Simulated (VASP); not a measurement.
# BiAs (wurtzite type): single point with PBE

Crystal: BiAs (wurtzite type).

```
As Bi
1.0
     5.03427    0.00000    0.00000
    -2.51713    4.35980    0.00000
     0.00000    0.00000    6.49567
As Bi
2 2
Direct
  0.33333 0.66667 0.97259
  0.66667 0.33333 0.47259
  0.33333 0.66667 0.40341
  0.66667 0.33333 0.90341
```

```yaml
Program: VASP 6.6.1
Task: single point
Functional: PBE
Potentials_or_basis: VASP PAW PBE potentials, release 64 (As, Bi_d)
Cutoff: 520 eV
k_mesh: 10 × 10 × 6
Occupations: fermi-dirac, width 0.08 eV
Spin: no spin polarisation
```

```yaml
Pressure: 0.0 GPa
Largest_force: 0.008 eV/Å
Band_gap_on_the_k_mesh: 0.18 eV (least direct gap 0.91 eV)
```

Forces in eV/Å, atoms in the order of the input:
```
As   0.000  0.000 -0.008
As   0.000  0.000 -0.008
Bi   0.000  0.000  0.008
Bi   0.000  0.000  0.008
```

Levels at points of the mesh, in eV from the valence-band top:
```
           k point  band 17  band 18  band 19  band 20  band 21  band 22  band 23  band 24
(0.00, 0.00, 0.00)    -3.42    -1.85    -1.85    -1.78     0.18     0.18     2.16     2.16
(0.50, 0.00, 0.00)    -3.31    -2.55    -2.30    -0.93     1.72     2.14     3.04     3.32
(0.00, 0.00, 0.50)    -2.77    -2.77    -2.28    -2.28     1.04     1.04     1.04     1.04
(0.50, 0.00, 0.50)    -2.55    -2.55    -1.48    -1.48     0.45     0.45     2.75     2.75
```

Run time: 3 min on 1 thread of Intel(R) Xeon(R) Platinum 8275CL CPU @ 3.00GHz (Skylake/Cascade Lake), with other jobs on the host, peak memory 0.37 GiB.

Caveat: spin-orbit coupling is left out, which moves the levels of the heavy elements. A k mesh can miss the band edges.
